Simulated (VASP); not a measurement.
# C (P1) in VASP: single point with r2SCAN

Aim: the single point of C with r2SCAN.

Program: VASP 6.6.1. These are calculated values, not measurements. Logs are shortened: lines on timing, memory, paths and dates and some standing lists are left out, and cuts for length are marked.

## Step 1: The cell of the first run

The typed cell holds 8 atoms: a = 2.522 Å, b = 2.522 Å, c = 8.237 Å, α = 90.00°, β = 90.00°, γ = 120.00°.

## Step 2: Single point, r2SCAN (atoms moved at random)

Input file POSCAR:

```
C
1.0
    2.5220988435      0.0000000000      0.0000000000
   -1.2610494217      2.1842016693      0.0000000000
    0.0000000000      0.0000000000      8.2371000000
C
8
Direct
   -0.0075453492      0.0126083826      0.0904834649
   -0.0087504146     -0.0190217532      0.5928514506
    0.0125722576     -0.0126897397      0.4063965108
    0.0023254009     -0.0074498299      0.9062053794
    0.3510839906      0.6802808860      0.1569529392
    0.6760493537      0.3418440742      0.6556718642
    0.3251777401      0.6654529317      0.3455597980
    0.6490870209      0.3389750484      0.8458785928
```

Input file INCAR.step1:

```
  PREC = Accurate
  ENCUT = 520
  ISMEAR = 0
  SIGMA = 0.05
  LREAL = False
  LASPH = True
  NELM = 80
  NBANDS = 26
  GGA = PE
  ALGO = Normal
  EDIFF = 1E-4
  LWAVE = True
  LCHARG = False
```

Input file INCAR.step2:

```
  PREC = Accurate
  ENCUT = 520
  EDIFF = 1E-6
  ISMEAR = 0
  SIGMA = 0.05
  LREAL = False
  LASPH = True
  NELM = 80
  ALGO = Normal
  ISIF = 2
  LWAVE = False
  LCHARG = True
  METAGGA = R2SCAN
  LMIXTAU = True
  LELF = True
  LVHAR = True
  NBANDS = 26
  ISTART = 1
```

Input file KPOINTS:

```
regular mesh
0
Gamma
  12 12 4
```

Potentials or basis: VASP PAW PBE potentials, release 64 (C).

Launch:

```sh
$ cat potpaw_PBE.64/C/POTCAR > POTCAR
$ cp INCAR.step1 INCAR
$ mpirun -np 1 vasp_std > vasp.out
$ cp INCAR.step2 INCAR
$ mpirun -np 1 vasp_std > vasp.out
```

OUTCAR:

```text
PREC = Accurate
   ENCUT = 520
   EDIFF = 1E-6
   ISMEAR = 0
   LREAL = False
   LASPH = True
   NELM = 80
   ISIF = 2
   METAGGA = R2SCAN
   ISTART = 1

 ion  position               nearest neighbor table
   1  0.992  0.013  0.090-   5 1.50   4 1.52   5 1.56   5 1.61
   2  0.991  0.981  0.593-   6 1.49   3 1.54   6 1.57   6 1.58
   3  0.013  0.987  0.406-   7 1.47   2 1.54   7 1.57   7 1.58
   4  0.002  0.993  0.906-   8 1.50   8 1.51   1 1.52   8 1.61
   5  0.351  0.680  0.157-   1 1.50   7 1.55   1 1.56   1 1.61
   6  0.676  0.342  0.656-   2 1.49   2 1.57   8 1.57   2 1.58
   7  0.325  0.665  0.346-   3 1.47   5 1.55   3 1.57   3 1.58
   8  0.649  0.339  0.846-   4 1.50   4 1.51   6 1.57   4 1.61

  LATTYP: Found a hexagonal cell.
 ALAT       =     2.5220988435
 C/A-ratio  =     3.2659703331

  Lattice vectors:

 A1 = (   2.5220988435,   0.0000000000,   0.0000000000)
 A2 = (  -1.2610494217,   2.1842016693,   0.0000000000)
 A3 = (   0.0000000000,   0.0000000000,   8.2371000000)

Analysis of symmetry for initial positions (statically):
=====================================================================
 Subroutine PRICEL returns:
 Original cell was already a primitive cell.

 Routine SETGRP: Setting up the symmetry group for a
 hexagonal supercell.

 Subroutine GETGRP returns: Found  1 space group operations
 (whereof  1 operations were pure point group operations)
 out of a pool of 24 trial point group operations.

The static configuration has the point symmetry C_1 .

Analysis of symmetry for dynamics (positions and initial velocities):
=====================================================================
 Subroutine PRICEL returns:
 Original cell was already a primitive cell.

 Routine SETGRP: Setting up the symmetry group for a
 hexagonal supercell.

 Subroutine GETGRP returns: Found  1 space group operations
 (whereof  1 operations were pure point group operations)
 out of a pool of 24 trial point group operations.

The dynamic configuration has the point symmetry C_1 .

 Subroutine INISYM returns: Found  1 space group operations
 (whereof  1 operations are pure point group operations),
 and found     1 'primitive' translations

----------------------------------------------------------------------------------------

                                     Primitive cell

  volume of cell :      45.3763

  direct lattice vectors                    reciprocal lattice vectors
     2.522098843  0.000000000  0.000000000     0.396495166  0.228916591  0.000000000
    -1.261049422  2.184201669  0.000000000     0.000000000  0.457833182  0.000000000
     0.000000000  0.000000000  8.237100000     0.000000000  0.000000000  0.121401950

  length of vectors
     2.522098843  2.522098843  8.237100000     0.457833182  0.457833182  0.121401950

  position of ions in fractional coordinates (direct lattice)
     0.992454651  0.012608383  0.090483465
     0.991249585  0.980978247  0.592851451
     0.012572258  0.987310260  0.406396511
     0.002325401  0.992550170  0.906205379
     0.351083991  0.680280886  0.156952939
     0.676049354  0.341844074  0.655671864
     0.325177740  0.665452932  0.345559798
     0.649087021  0.338975048  0.845878593

  ion indices of the primitive-cell ions
   primitive index   ion index
                 1           1
                 2           2
                 3           3
                 4           4
                 5           5
                 6           6
                 7           7
                 8           8

----------------------------------------------------------------------------------------

 KPOINTS: regular mesh

Automatic generation of k-mesh.
 Grid dimensions read from file:
 generate k-points for:   12   12    4

 Generating k-lattice:

  Cartesian coordinates                     Fractional coordinates (reciprocal lattice)
     0.033041264  0.019076383  0.000000000     0.083333333  0.000000000  0.000000000
     0.000000000  0.038152765  0.000000000     0.000000000  0.083333333  0.000000000
     0.000000000  0.000000000  0.030350487     0.000000000  0.000000000  0.250000000

  Length of vectors
     0.038152765  0.038152765  0.030350487

  Shift w.r.t. Gamma in fractional coordinates (k-lattice)
     0.000000000  0.000000000  0.000000000

 Subroutine IBZKPT returns following result:
 ===========================================

 Found    292 irreducible k-points:

 Following reciprocal coordinates:
            Coordinates               Weight
  0.000000  0.000000  0.000000      1.000000
  0.083333  0.000000  0.000000      2.000000
  0.000000  0.083333  0.000000      2.000000
 -0.083333  0.083333  0.000000      2.000000
  0.166667  0.000000  0.000000      2.000000
  0.000000  0.166667  0.000000      2.000000
[... 16 lines left out ...]
  0.166667  0.083333  0.000000      2.000000
 -0.083333  0.250000  0.000000      2.000000
 [... further k-points ...]
   k-points           NKPTS =    292   k-points in BZ     NKDIM =    292   number of bands    NBANDS=     26
   number of dos      NEDOS =    301   number of ions     NIONS =      8
   total plane-waves  NPLWV =  25600
   dimension x,y,z NGX =    20 NGY =   20 NGZ =   64
   dimension x,y,z NGXF=    40 NGYF=   40 NGZF=  128
   ions per type =               8
   NGX,Y,Z   is equivalent  to a cutoff of  13.18, 13.18, 12.92 a.u.
   NGXF,Y,Z  is equivalent  to a cutoff of  26.37, 26.37, 25.83 a.u.
 SYSTEM =  unknown system
   PREC   = accura    normal or accurate (medium, high low for compatibility)
   ISTART =      1    job   : 0-new  1-cont  2-samecut
   ICHARG =      0    charge: 1-file 2-atom 10-const
   ISPIN  =      1    spin polarized calculation?
   LNONCOLLINEAR =      F non collinear calculations
   LSORBIT =      F    spin-orbit coupling
   LASPH  =      T    aspherical Exc in radial PAW
   ENCUT  =  520.0 eV  38.22 Ry    6.18 a.u.   4.69  4.69 15.32*2*pi/ulx,y,z
   NELM   =     80;   NELMIN=  2; NELMDL=  0     # of ELM steps
   EDIFF  = 0.1E-05   stopping-criterion for ELM
   LREAL  =      F    real-space projection
   EDIFFG = 0.1E-04   stopping-criterion for IOM
   NSW    =      0    number of steps for IOM
   IBRION =     -1    ionic relax: 0-MD 1-quasi-New 2-CG
   NFREE  =      0    steps in history (QN), initial steepest desc. (CG)
   ISIF   =      2    stress and relaxation
   ISYM   =      2    0-nonsym 1-usesym 2-fastsym
   POTIM  = 0.5000    time-step for ionic-motion
   TEBEG  =    0.0;   TEEND  =   0.0 temperature during run
   PSTRESS=    0.0 pullay stress
   NELECT =      32.0000    total number of electrons
   NUPDOWN=      -1.0000    fix difference up-down
   EMIN   =  10.00;   EMAX   =-10.00  energy-range for DOS
   EFERMI =   0.00;   METHOD = LEGACY
   ISMEAR =     0;   SIGMA  =   0.05  broadening in eV -4-tet -1-fermi 0-gaus
   EFERMI_NEDOS =   21; number of points for ismear=-14 and -15
   IALGO  =     38    algorithm
   IMIX   =      4    mixing-type and parameters
     AMIX     =   0.40;   BMIX     =  1.00
     AMIX_MAG =   1.60;   BMIX_MAG =  1.00
  volume/ion in A,a.u.               =       5.67        38.28
  Fermi-wavevector in a.u.,A,eV,Ry     =   1.457186  2.753683 28.890503  2.123392
  Thomas-Fermi vector in A             =   2.574017
   LORBIT       =      0    0 simple, 1 ext, 2 COOP (PROOUT), +10 PAW based schemes
   METAGGA = R2SCAN    functional components
   LHFCALC =     F    Hartree Fock is set to
   AEXX    =    0.0000 exact exchange contribution
   IVDW    =     0    specifies the selected vdW correction
   LEPSILON=     F    determine dielectric tensor
   LRPA    =     F    only Hartree local field effects (RPA)
 non-spin polarized calculation
 Gauss-broadening in eV      SIGMA  =   0.05
  energy-cutoff  :      520.00
  volume of cell :       45.38
 maximum number of plane-waves:      1242
   NGX =  9   NGY =  9   NGZ = 31

 number of electron      31.9999999 magnetization

 Free energy of the ion-electron system (eV)
  ---------------------------------------------------
  ext. energy  EPLUGINS =         0.00000000
  ---------------------------------------------------
  free energy    TOTEN  =       -78.17016589 eV

  energy without entropy =      -78.17016589  energy(sigma->0) =      -78.17016589

 E-fermi :  10.7598     XC(G=0): -14.2554

 val. band max:       10.5667728402   @ k =   0.0000   0.0000   0.0000
 cond. band min:      14.3542854697   @ k =  -0.4167   0.4167   0.0000
 fundamental gap:      3.7875126295
 Fermi energy:        10.7597603650

 k-point     1 :       0.0000    0.0000    0.0000
  band No.  band energies     occupation
      1     -13.0119      2.00000
      2     -11.3364      2.00000
      3     -11.0922      2.00000
      4      -7.0331      2.00000
      5      -4.3579      2.00000
      6       2.5722      2.00000
[... 18 lines left out ...]
     25      18.3963      0.00000
     26      18.7961      0.00000

 k-point     2 :       0.0833    0.0000    0.0000
  band No.  band energies     occupation
      1     -12.8338      2.00000
      2     -11.1614      2.00000
      3     -10.9172      2.00000
      4      -6.8728      2.00000
      5      -4.1976      2.00000
      6       2.6433      2.00000
[... 18 lines left out ...]
     25      18.8643      0.00000
     26      19.1662      0.00000

 k-point     3 :       0.0000    0.0833    0.0000
  band No.  band energies     occupation
      1     -12.8339      2.00000
      2     -11.1615      2.00000
      3     -10.9172      2.00000
      4      -6.8729      2.00000
      5      -4.1973      2.00000
      6       2.6499      2.00000
[... 18 lines left out ...]
     25      19.0618      0.00000
     26      19.1905      0.00000

 k-point     4 :      -0.0833    0.0833    0.0000
  band No.  band energies     occupation
      1     -12.8339      2.00000
      2     -11.1614      2.00000
      3     -10.9175      2.00000
      4      -6.8728      2.00000
      5      -4.1984      2.00000
      6       2.6489      2.00000
[... 18 lines left out ...]
     25      18.8551      0.00000
     26      19.2209      0.00000

 k-point     5 :       0.1667    0.0000    0.0000
  band No.  band energies     occupation
      1     -12.3018      2.00000
      2     -10.6390      2.00000
      3     -10.3949      2.00000
      4      -6.3947      2.00000
      5      -3.7327      2.00000
      6       2.6910      2.00000
[... 18 lines left out ...]
     25      20.0374      0.00000
     26      20.3131      0.00000

 k-point     6 :       0.0000    0.1667    0.0000
  band No.  band energies     occupation
      1     -12.3020      2.00000
      2     -10.6396      2.00000
      3     -10.3946      2.00000
      4      -6.3946      2.00000
      5      -3.7315      2.00000
      6       2.7625      2.00000
[... 427 lines left out ...]
 k-point    21 :      -0.0833    0.1667    0.0000
  band No.  band energies     occupation
      1     -12.4791      2.00000
      2     -10.8130      2.00000
      3     -10.5691      2.00000
      4      -6.5536      2.00000
      5      -3.8855      2.00000
      6       2.7639      2.00000
[... 18 lines left out ...]
     25      19.5884      0.00000
     26      20.2314      0.00000

 k-point    22 :      -0.1667    0.0833    0.0000
  band No.  band energies     occupation
      1     -12.4789      2.00000
      2     -10.8126      2.00000
      3     -10.5693      2.00000
      4      -6.5536      2.00000
      5      -3.8863      2.00000
      6       2.7317      2.00000
[... 18 lines left out ...]
     25      19.4670      0.00000
     26      20.1292      0.00000

 k-point    23 :       0.1667    0.0833    0.0000
  band No.  band energies     occupation
      1     -11.7731      2.00000
      2     -10.1211      2.00000
      3      -9.8760      2.00000
      4      -5.9204      2.00000
      5      -3.2963      2.00000
      6       2.0202      2.00000
[... 18 lines left out ...]
     25      20.4672      0.00000
     26      21.2735      0.00000

 k-point    24 :      -0.0833    0.2500    0.0000
  band No.  band energies     occupation
      1     -11.7741      2.00000
      2     -10.1218      2.00000
      3      -9.8776      2.00000
      4      -5.9207      2.00000
      5      -3.2986      2.00000
      6       2.1295      2.00000
[... 18 lines left out ...]
     25      20.4481      0.00000
     26      21.0346      0.00000

 [... further k-points ...]
[... 5 lines left out ...]
  --------------------------------------------------------------------------------------
  -------------------------------------------------------------------------------------
  Total       -0.7866451     -0.8104962      2.3447816     -0.0033480     -0.1576491     -0.5316820
  in kB      -27.7753948    -28.6175458     82.7911285     -0.1182122     -5.5663797    -18.7729849
  external PRESSURE =       8.7993960 kB  Pullay stress =       0.0000000 kB

 VOLUME and BASIS-vectors are now :
 -----------------------------------------------------------------------------
  energy-cutoff  :      520.00
  volume of cell :       45.38
      direct lattice vectors                 reciprocal lattice vectors
     2.522098843  0.000000000  0.000000000     0.396495166  0.228916591  0.000000000
    -1.261049422  2.184201669  0.000000000     0.000000000  0.457833182  0.000000000
     0.000000000  0.000000000  8.237100000     0.000000000  0.000000000  0.121401950

 POSITION                                       TOTAL-FORCE (eV/Angst)
 -----------------------------------------------------------------------------------
      2.48717      0.02754      0.74532         2.149687     -0.058962      1.231958
      1.26297      2.14265      4.88338         0.583234      2.138173     -0.039986
     -1.21334      2.15648      3.34753        -2.639075      0.934004      0.692339
     -1.24579      2.16793      7.46450        -2.299928      1.044658      0.585328
      0.02760      1.48587      1.29284        -2.106512     -0.485792     -0.933333
      1.27398      0.74666      5.40083        -0.682468     -2.043843      0.110377
     -0.01904      1.45348      2.84641         2.586806     -0.807324     -0.694955
      1.20960      0.74039      6.96759         2.408255     -0.720913     -0.951728
 -----------------------------------------------------------------------------------
    total drift:                                0.000140     -0.000126     -0.001405

  FREE ENERGIE OF THE ION-ELECTRON SYSTEM (eV)
  ---------------------------------------------------
  free  energy   TOTEN  =       -78.1701658913 eV

  energy  without entropy=      -78.1701658913  energy(sigma->0) =      -78.17016589
```

Wall time 8.6 min (1 thread of Intel Xeon 6975P-C (Granite Rapids), shared host); peak memory 0.33 GiB.

What came out:

```
Free energy            : -78.1702 eV
Pressure               : 0.9 GPa
Largest force          : 2.884 eV/Å
Band gap on the k mesh : 3.79 eV (least direct gap 4.12 eV)
```

Forces in eV/Å, atoms in the order of the input:
```
C    2.150 -0.059  1.232
C    0.583  2.138 -0.040
C   -2.639  0.934  0.692
C   -2.300  1.045  0.585
C   -2.107 -0.486 -0.933
C   -0.682 -2.044  0.110
C    2.587 -0.807 -0.695
C    2.408 -0.721 -0.952
```

Caveat: the cell differs from its parent crystal (atoms moved at random); the stress differs along the axes, from -3 to 8 GPa; the PAW data sets were made with another functional, which shifts forces and pressure a little. A k mesh can miss the band edges.
